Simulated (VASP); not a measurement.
# Ge2Sb2Te5 (P-3m1) in VASP: a series of runs, part 2 of 2

VASP 6.6.1. The steps go on from the part before.

**4. Relaxation of cell and atoms, PBE, target pressure 5 GPa, at which the enthalpy is minimised**

This run uses another cell than the first one, of 30.34 Å³/atom.

Input file INCAR:

```
SYSTEM = Ge2Sb2Te5
PREC = Accurate ; ENCUT = 600
EDIFF = 1E-6 ; ISMEAR = -1
SIGMA = 0.05 ; LREAL = .FALSE.
LASPH = .TRUE. ; NELM = 60
ALGO = Normal ; ISIF = 3
LWAVE = .FALSE. ; LCHARG = .FALSE.
GGA = PE ; IBRION = 2
NSW = 60 ; EDIFFG = -0.01
PSTRESS = 50.0
```

Input file KPOINTS:

```
regular mesh
0
G
  5 5 2
  0 0 0
```

Input file POSCAR:

```
Ge2Sb2Te5
1.0
    4.2940644248      0.0000000000      0.0000000000
   -2.1470322124      3.7187688774      0.0000000000
    0.0000000000      0.0000000000     17.1013460000
Te Sb Ge
5 2 2
Direct
    0.6666666667      0.3333333333      0.4198920000
    0.3333333333      0.6666666667      0.5801080000
    0.3333333333      0.6666666667      0.2015420000
    0.6666666667      0.3333333333      0.7984580000
    0.0000000000      0.0000000000      0.0000000000
    0.0000000000      0.0000000000      0.3200680000
    0.0000000000      0.0000000000      0.6799320000
    0.6666666667      0.3333333333      0.1028950000
    0.3333333333      0.6666666667      0.8971050000
```

Potentials or basis: VASP PAW PBE potentials, release 64 (Te, Sb, Ge_d).

Run with:

```bash
cat potpaw_PBE.64/Te/POTCAR potpaw_PBE.64/Sb/POTCAR potpaw_PBE.64/Ge_d/POTCAR > POTCAR
mpirun -np 1 vasp_std > vasp.out
```

OUTCAR:

```text
SYSTEM = Ge2Sb2Te5
   PREC = Accurate
   ENCUT = 600
   EDIFF = 1E-6
   ISMEAR = -1
   LREAL = .FALSE.
   LASPH = .TRUE.
   NELM = 60
   ISIF = 3
   GGA = PE
   IBRION = 2
   NSW = 60
   EDIFFG = -0.01
   PSTRESS = 50.0

 ion  position               nearest neighbor table
   1  0.667  0.333  0.420-   6 3.01   6 3.01   6 3.01
   2  0.333  0.667  0.580-   7 3.01   7 3.01   7 3.01
   3  0.333  0.667  0.202-   8 3.00   8 3.00   8 3.00   6 3.20   6 3.20   6 3.20
   4  0.667  0.333  0.798-   9 3.00   9 3.00   9 3.00   7 3.20   7 3.20   7 3.20
   5  0.000  0.000  0.000-   8 3.04   9 3.04   8 3.04   9 3.04   8 3.04   9 3.04
   6  0.000  0.000  0.320-   1 3.01   1 3.01   1 3.01   3 3.20   3 3.20   3 3.20
   7  0.000  0.000  0.680-   2 3.01   2 3.01   2 3.01   4 3.20   4 3.20   4 3.20
   8  0.667  0.333  0.103-   3 3.00   3 3.00   3 3.00   5 3.04   5 3.04   5 3.04
   9  0.333  0.667  0.897-   4 3.00   4 3.00   4 3.00   5 3.04   5 3.04   5 3.04

  LATTYP: Found a hexagonal cell.
 ALAT       =     4.2940644248
[... 749 lines left out ...]

  enthalpy is  TOTEN    =       -25.7937376515 eV   P V=        7.8767965406

[... ionic steps 4 to 7 ...]

--------------------------------------- Ionic step        8  -------------------------------------------

 number of electron      67.9999996 magnetization

------------------------ aborting loop because EDIFF is reached ----------------------------------------
[... 85 lines left out ...]
--------------------------------------- Ionic step       10  -------------------------------------------

 number of electron      67.9999994 magnetization

 Free energy of the ion-electron system (eV)
  ---------------------------------------------------
  ext. energy  EPLUGINS =         0.00000000
  ---------------------------------------------------
  free energy    TOTEN  =       -33.63739339 eV

  energy without entropy =      -33.63220187  energy(sigma->0) =      -33.63479763

 E-fermi :   7.4671     XC(G=0):  -9.8272

 val. band max:        7.3426778561   @ k =   0.0000   0.0000   0.5000
 cond. band min:       7.4811713599   @ k =   0.0000   0.0000   0.0000
 fundamental gap:      0.1384935038
 Fermi energy:         7.4670501186

 k-point     1 :       0.0000    0.0000    0.0000
  band No.  band energies     occupation
      1     -17.6423      2.00000
      2     -17.6423      2.00000
      3     -17.6409      2.00000
      4     -17.6409      2.00000
      5     -17.6328      2.00000
      6     -17.6328      2.00000
[... 459 lines left out ...]
  energy  without entropy=      -33.6322018678  energy(sigma->0) =      -33.63479763

  enthalpy is  TOTEN    =       -25.8324161744 eV   P V=        7.8049772191

 reached required accuracy - stopping structural energy minimisation
```

CONTCAR:

```text
Ge2Sb2Te5
   1.00000000000000
     4.1674562529948069    0.0000000000000000   -0.0000000000000000
    -2.0837281264974035    3.6091229843233306    0.0000000000000000
    -0.0000000000000000    0.0000000000000000   16.6279797499359994
  Te              Sb              Ge
     5     2     2
Direct
     0.6666666667000030    0.3333333332999970    0.4233935686506149
     0.3333333332999970    0.6666666667000030    0.5766064313493849
     0.3333333332999970    0.6666666667000030    0.1992944523966161
     0.6666666667000030    0.3333333332999970    0.8007055476033841
     0.0000000000000000    1.0000000000000000    0.0000000000000000
     0.0000000000000000    0.0000000000000000    0.3191502537717003
     0.0000000000000000    0.0000000000000000    0.6808497462282999
     0.6666666667000030    0.3333333332999970    0.1010428446603570
     0.3333333332999970    0.6666666667000030    0.8989571553396429

  0.00000000E+00  0.00000000E+00  0.00000000E+00
  0.00000000E+00  0.00000000E+00  0.00000000E+00
  0.00000000E+00  0.00000000E+00  0.00000000E+00
  0.00000000E+00  0.00000000E+00  0.00000000E+00
  0.00000000E+00  0.00000000E+00  0.00000000E+00
  0.00000000E+00  0.00000000E+00  0.00000000E+00
  0.00000000E+00  0.00000000E+00  0.00000000E+00
  0.00000000E+00  0.00000000E+00  0.00000000E+00
  0.00000000E+00  0.00000000E+00  0.00000000E+00
```

Wall time 25 min (1 thread of Intel Xeon Platinum 8259CL at 2.50GHz (Skylake/Cascade Lake), shared host); peak memory 0.56 GiB.

Results:

* Free energy: -33.6374 eV
* Relaxed volume: 27.79 Å³/atom
* Relaxed cell: a = 4.167 Å, b = 4.167 Å, c = 16.628 Å, α = 90.00°, β = 90.00°, γ = 120.00°
* Space group after relaxing (to 0.1 Å): P-3m1 (No. 164)
* Energy change on relaxing (the run minimises the enthalpy): +39.1 meV/atom
* Ionic steps: 10
* Pressure after relaxing: 5.0 GPa
* Largest force after relaxing: 0.008 eV/Å
* Band gap on the k mesh: zero (filled and empty bands touch)

Forces on the atoms (eV/Å):
```
Te   0.000  0.000  0.002
Te   0.000  0.000 -0.002
Te   0.000  0.000  0.001
Te   0.000  0.000 -0.001
Te   0.000  0.000  0.000
Sb   0.000  0.000  0.008
Sb   0.000  0.000 -0.008
Ge   0.000  0.000  0.003
Ge   0.000  0.000 -0.003
```

The path:
| step | energy change (eV) | largest force (eV/Å) | pressure (GPa) | volume (Å³) |
| --- | --- | --- | --- | --- |
| 1 | 0.0000 | 0.1008 | 0.32 | 273.09 |
| 2 | 0.8759 | 0.8838 | 9.06 | 239.55 |
| 3 | 0.3191 | 0.4481 | 5.01 | 252.40 |
| 4 | 0.3269 | 0.2536 | 4.99 | 251.45 |
| 5 | 0.3497 | 0.1413 | 5.02 | 250.46 |
| 6 | 0.3458 | 0.0847 | 5.00 | 250.44 |
| 7 | 0.3434 | 0.0410 | 4.93 | 250.40 |
| 8 | 0.3645 | 0.0210 | 5.15 | 249.71 |
| 9 | 0.3593 | 0.0179 | 5.05 | 249.88 |
| 10 | 0.3523 | 0.0080 | 4.98 | 250.10 |

Final structure:
```yaml
crystal:
  lattice:
    - [4.16746, 0.00000, 0.00000]
    - [-2.08373, 3.60912, 0.00000]
    - [0.00000, 0.00000, 16.62798]
  atoms:
    - { symbol: Te, position: [0.66667, 0.33333, 0.42339] }
    - { symbol: Te, position: [0.33333, 0.66667, 0.57661] }
    - { symbol: Te, position: [0.33333, 0.66667, 0.19929] }
    - { symbol: Te, position: [0.66667, 0.33333, 0.80071] }
    - { symbol: Te, position: [0.00000, 0.00000, 0.00000] }
    - { symbol: Sb, position: [0.00000, 0.00000, 0.31915] }
    - { symbol: Sb, position: [0.00000, 0.00000, 0.68085] }
    - { symbol: Ge, position: [0.66667, 0.33333, 0.10104] }
    - { symbol: Ge, position: [0.33333, 0.66667, 0.89896] }
```

Caveat: the cell is relaxed towards a set pressure, so the run minimises the enthalpy, not the energy; spin-orbit coupling is left out, which moves the levels of the heavy elements.

**5. Single point, PBEsol+D4**

This run uses another cell than the first one, of 28.05 Å³/atom.

Input file INCAR:

```
SYSTEM = Ge2Sb2Te5
  PREC = Accurate
  ENCUT = 520
  EDIFF = 1E-7
  ISMEAR = -1
  SIGMA = 0.05
  LREAL = .FALSE.
  LASPH = .TRUE.
  NELM = 80
  ALGO = Normal
  ISIF = 2
  LWAVE = .FALSE.
  LCHARG = .FALSE.
  GGA = PS
  IVDW = 13
  NBANDS = 44
```

Input file KPOINTS:

```
regular mesh
0
G
  7 7 2
  0 0 0
```

Input file POSCAR:

```
Ge2Sb2Te5
1.0
    4.1852894306      0.0000000000      0.0000000000
   -2.0926447153      3.6245669691      0.0000000000
    0.0000000000      0.0000000000     16.6441837473
Te Sb Ge
5 2 2
Direct
    0.6666666667      0.3333333333      0.4227141650
    0.3333333333      0.6666666667      0.5772858350
    0.3333333333      0.6666666667      0.1993094784
    0.6666666667      0.3333333333      0.8006905216
    0.0000000000      0.0000000000      0.0000000000
    0.0000000000      0.0000000000      0.3189161191
    0.0000000000      0.0000000000      0.6810838809
    0.6666666667      0.3333333333      0.1007764472
    0.3333333333      0.6666666667      0.8992235528
```

Potentials or basis: VASP PAW PBE potentials, release 64 (Te, Sb, Ge_d).

Run with:

```bash
cat potpaw_PBE.64/Te/POTCAR potpaw_PBE.64/Sb/POTCAR potpaw_PBE.64/Ge_d/POTCAR > POTCAR
mpirun -np 1 vasp_std > vasp.out
```

OUTCAR:

```text
SYSTEM = Ge2Sb2Te5
   PREC = Accurate
   ENCUT = 520
   EDIFF = 1E-7
   ISMEAR = -1
   LREAL = .FALSE.
   LASPH = .TRUE.
   NELM = 80
   ISIF = 2
   GGA = PS
   IVDW = 13

 ion  position               nearest neighbor table
   1  0.667  0.333  0.423-   6 2.97   6 2.97   6 2.97   2 3.53   2 3.53   2 3.53
   2  0.333  0.667  0.577-   7 2.97   7 2.97   7 2.97   1 3.53   1 3.53   1 3.53
   3  0.333  0.667  0.199-   8 2.92   8 2.92   8 2.92   6 3.13   6 3.13   6 3.13
   4  0.667  0.333  0.801-   9 2.92   9 2.92   9 2.92   7 3.13   7 3.13   7 3.13
   5  0.000  0.000  0.000-   8 2.94   9 2.94   8 2.94   9 2.94   8 2.94   9 2.94
   6  0.000  0.000  0.319-   1 2.97   1 2.97   1 2.97   3 3.13   3 3.13   3 3.13
   7  0.000  0.000  0.681-   2 2.97   2 2.97   2 2.97   4 3.13   4 3.13   4 3.13
   8  0.667  0.333  0.101-   3 2.92   3 2.92   3 2.92   5 2.94   5 2.94   5 2.94
   9  0.333  0.667  0.899-   4 2.92   4 2.92   4 2.92   5 2.94   5 2.94   5 2.94

  LATTYP: Found a hexagonal cell.
 ALAT       =     4.1852894306
 C/A-ratio  =     3.9768298043

  Lattice vectors:

 A1 = (   4.1852894306,   0.0000000000,   0.0000000000)
 A2 = (  -2.0926447153,   3.6245669691,   0.0000000000)
 A3 = (   0.0000000000,   0.0000000000,  16.6441837473)

Analysis of symmetry for initial positions (statically):
=====================================================================
 Subroutine PRICEL returns:
 Original cell was already a primitive cell.

 Routine SETGRP: Setting up the symmetry group for a
 hexagonal supercell.

 Subroutine GETGRP returns: Found 12 space group operations
 (whereof 12 operations were pure point group operations)
 out of a pool of 24 trial point group operations.

The static configuration has the point symmetry D_3d.

Analysis of symmetry for dynamics (positions and initial velocities):
=====================================================================
 Subroutine PRICEL returns:
 Original cell was already a primitive cell.

 Routine SETGRP: Setting up the symmetry group for a
 hexagonal supercell.

 Subroutine GETGRP returns: Found 12 space group operations
 (whereof 12 operations were pure point group operations)
 out of a pool of 24 trial point group operations.

The dynamic configuration has the point symmetry D_3d.

 Subroutine INISYM returns: Found 12 space group operations
 (whereof 12 operations are pure point group operations),
 and found     1 'primitive' translations

----------------------------------------------------------------------------------------

                                     Primitive cell

  volume of cell :     252.4900

  direct lattice vectors                    reciprocal lattice vectors
     4.185289431  0.000000000  0.000000000     0.238932102  0.137947513  0.000000000
    -2.092644715  3.624566969  0.000000000     0.000000000  0.275895027  0.000000000
     0.000000000  0.000000000 16.644183747     0.000000000  0.000000000  0.060081048

  length of vectors
     4.185289431  4.185289431 16.644183747     0.275895027  0.275895027  0.060081048

  position of ions in fractional coordinates (direct lattice)
     0.666666667  0.333333333  0.422714165
     0.333333333  0.666666667  0.577285835
     0.333333333  0.666666667  0.199309478
     0.666666667  0.333333333  0.800690522
[... 51 lines left out ...]
  0.285714  0.142857  0.000000     12.000000
[... 8 lines left out ...]
  0.428571  0.142857  0.500000      6.000000
  0.285714  0.285714  0.500000      6.000000
   k-points           NKPTS =     16   k-points in BZ     NKDIM =     16   number of bands    NBANDS=     44
   number of dos      NEDOS =    301   number of ions     NIONS =      9
   total plane-waves  NPLWV = 129024
   dimension x,y,z NGX =    32 NGY =   32 NGZ =  126
   dimension x,y,z NGXF=    64 NGYF=   64 NGZF=  252
   ions per type =               5   2   2
   NGX,Y,Z   is equivalent  to a cutoff of  12.71, 12.71, 12.59 a.u.
   NGXF,Y,Z  is equivalent  to a cutoff of  25.42, 25.42, 25.17 a.u.
 SYSTEM =  Ge2Sb2Te5
   PREC   = accura    normal or accurate (medium, high low for compatibility)
   ISTART =      0    job   : 0-new  1-cont  2-samecut
   ICHARG =      2    charge: 1-file 2-atom 10-const
   ISPIN  =      1    spin polarized calculation?
   LNONCOLLINEAR =      F non collinear calculations
   LSORBIT =      F    spin-orbit coupling
   LASPH  =      T    aspherical Exc in radial PAW
   ENCUT  =  520.0 eV  38.22 Ry    6.18 a.u.   7.78  7.78 30.95*2*pi/ulx,y,z
   NELM   =     80;   NELMIN=  2; NELMDL= -5     # of ELM steps
   EDIFF  = 0.1E-06   stopping-criterion for ELM
   LREAL  =      F    real-space projection
   EDIFFG = 0.1E-05   stopping-criterion for IOM
   NSW    =      0    number of steps for IOM
   IBRION =     -1    ionic relax: 0-MD 1-quasi-New 2-CG
   NFREE  =      0    steps in history (QN), initial steepest desc. (CG)
   ISIF   =      2    stress and relaxation
   ISYM   =      2    0-nonsym 1-usesym 2-fastsym
   POTIM  = 0.5000    time-step for ionic-motion
   TEBEG  =    0.0;   TEEND  =   0.0 temperature during run
   PSTRESS=    0.0 pullay stress
   NELECT =      68.0000    total number of electrons
   NUPDOWN=      -1.0000    fix difference up-down
   EMIN   =  10.00;   EMAX   =-10.00  energy-range for DOS
   EFERMI =   0.00;   METHOD = LEGACY
   ISMEAR =    -1;   SIGMA  =   0.05  broadening in eV -4-tet -1-fermi 0-gaus
   EFERMI_NEDOS =   21; number of points for ismear=-14 and -15
   IALGO  =     38    algorithm
   IMIX   =      4    mixing-type and parameters
     AMIX     =   0.40;   BMIX     =  1.00
     AMIX_MAG =   1.60;   BMIX_MAG =  1.00
  volume/ion in A,a.u.               =      28.05       189.32
  Fermi-wavevector in a.u.,A,eV,Ry     =   1.057214  1.997846 15.207264  1.117702
  Thomas-Fermi vector in A             =   2.192479
   LORBIT       =      0    0 simple, 1 ext, 2 COOP (PROOUT), +10 PAW based schemes
   GGA     = PS    functional components
   LHFCALC =     F    Hartree Fock is set to
   AEXX    =    0.0000 exact exchange contribution
   IVDW    =    13    specifies the selected vdW correction
   LEPSILON=     F    determine dielectric tensor
   LRPA    =     F    only Hartree local field effects (RPA)
 non-spin polarized calculation
  energy-cutoff  :      520.00
  volume of cell :      252.49
 maximum number of plane-waves:      6830
 NGX is ok and might be reduce to    32

 number of electron      68.0000005 magnetization

 Free energy of the ion-electron system (eV)
  ---------------------------------------------------
  ext. energy  EPLUGINS =         0.00000000
  ---------------------------------------------------
  free energy    TOTEN  =       -37.56604203 eV

  energy without entropy =      -37.56220796  energy(sigma->0) =      -37.56412499

 E-fermi :   7.1768     XC(G=0):  -9.9259

 val. band max:        7.0174601125   @ k =   0.0000   0.0000   0.5000
 cond. band min:       7.2060167802   @ k =   0.0000   0.0000   0.0000
 fundamental gap:      0.1885566676
 Fermi energy:         7.1768196642

 k-point     1 :       0.0000    0.0000    0.0000
  band No.  band energies     occupation
      1     -17.8168      2.00000
      2     -17.8168      2.00000
      3     -17.8156      2.00000
      4     -17.8156      2.00000
      5     -17.8080      2.00000
      6     -17.8077      2.00000
[... 741 lines left out ...]
     43      11.0314      0.00000
     44      11.7765      0.00000

------------------------ aborting loop because EDIFF is reached ----------------------------------------

  DFT-D4 for vdW energy calculation

  Edisp (eV):   -2.50690

  FORCE on cell =-STRESS in cart. coord.  units (eV):
  Direction    XX          YY          ZZ          XY          YZ          ZX
  --------------------------------------------------------------------------------------
  -------------------------------------------------------------------------------------
  Total       0.14986     0.14986     0.11204     0.00000     0.00000    -0.00000
  in kB       0.95095     0.95095     0.71097     0.00000     0.00000    -0.00000
  external pressure =        0.87 kB  Pullay stress =        0.00 kB

 VOLUME and BASIS-vectors are now :
 -----------------------------------------------------------------------------
  energy-cutoff  :      520.00
  volume of cell :      252.49
      direct lattice vectors                 reciprocal lattice vectors
     4.185289431  0.000000000  0.000000000     0.238932102  0.137947513  0.000000000
    -2.092644715  3.624566969  0.000000000     0.000000000  0.275895027  0.000000000
     0.000000000  0.000000000 16.644183747     0.000000000  0.000000000  0.060081048

 POSITION                                       TOTAL-FORCE (eV/Angst)
 -----------------------------------------------------------------------------------
      2.09264      1.20819      7.03573        -0.000000      0.000000      0.035201
     -0.00000      2.41638      9.60845        -0.000000     -0.000000     -0.035201
     -0.00000      2.41638      3.31734        -0.000000     -0.000000      0.003975
      2.09264      1.20819     13.32684         0.000000      0.000000     -0.003975
      0.00000      0.00000      0.00000        -0.000000      0.000000     -0.000000
      0.00000      0.00000      5.30810        -0.000000      0.000000     -0.035736
      0.00000      0.00000     11.33609        -0.000000     -0.000000      0.035736
      2.09264      1.20819      1.67734         0.000000      0.000000     -0.002636
     -0.00000      2.41638     14.96684        -0.000000     -0.000000      0.002636
 -----------------------------------------------------------------------------------
    total drift:                               -0.000000      0.000000      0.000000

  FREE ENERGIE OF THE ION-ELECTRON SYSTEM (eV)
  ---------------------------------------------------
  free  energy   TOTEN  =       -40.0729456639 eV

  energy  without entropy=      -40.0691115901  energy(sigma->0) =      -40.07102863
```

Run time: 2.2 min. Hardware: 1 thread of Intel Xeon 6975P-C (Granite Rapids), shared host; peak memory 0.45 GiB.

Results:

| Property | Result |
| --- | --- |
| Free energy | -40.0729 eV |
| Pressure | 0.1 GPa |
| Largest force | 0.036 eV/Å |
| Band gap on the k mesh | zero (filled and empty bands touch) |
| Dispersion energy per atom | -0.279 eV |

Forces on the atoms (eV/Å):
```
Te   0.000  0.000  0.035
Te   0.000  0.000 -0.035
Te   0.000  0.000  0.004
Te   0.000  0.000 -0.004
Te   0.000  0.000  0.000
Sb   0.000  0.000 -0.036
Sb   0.000  0.000  0.036
Ge   0.000  0.000 -0.003
Ge   0.000  0.000  0.003
```

Caveat: the PAW data sets were made with another functional, which shifts forces and pressure a little; spin-orbit coupling is left out, which moves the levels of the heavy elements.

**6. The runs side by side**

```csv
task,level,cell,k mesh,cutoff (eV),gap on the mesh (eV),pressure (GPa),largest force (eV/Å)
single point,RPBE,"a = 4.329, b = 4.329, c = 20.106 Å, angles 90.0, 90.0, 120.0°, 9 atoms, atomic positions A",5 × 5 × 2,520,0.94,-0.2,0.01
single point,PBE,"a = 4.166, b = 4.166, c = 16.631 Å, angles 90.0, 90.0, 120.0°, 9 atoms, atomic positions B",5 × 5 × 2,520,none,5.0,0.03
relaxation of cell and atoms,PBE,"relaxed to 5 GPa from a = 4.294, b = 4.294, c = 17.101 Å, angles 90.0, 90.0, 120.0°, 9 atoms, atomic positions C",5 × 5 × 2,600,none,5.0,0.01
single point,PBEsol+D4,"a = 4.185, b = 4.185, c = 16.644 Å, angles 90.0, 90.0, 120.0°, 9 atoms, atomic positions D",7 × 7 × 2,520,none,0.1,0.04
```

Alike in all rows: potentials or basis VASP PAW PBE potentials, release 64 (Te, Sb, Ge_d); no spin polarisation; smearing fermi-dirac 0.05 eV.

Caveats: spin-orbit coupling is left out, which moves the levels of the heavy elements; the PAW data sets were made with another functional, which shifts forces and pressure a little (at least some runs); the cell stands under pressure (at least some runs); the cell is relaxed towards a set pressure, so the run minimises the enthalpy, not the energy (at least some runs).

Absolute energies hang on the potentials; compare differences alone.

The gap in the log of VASP goes by the Fermi energy; the results here count the filled bands.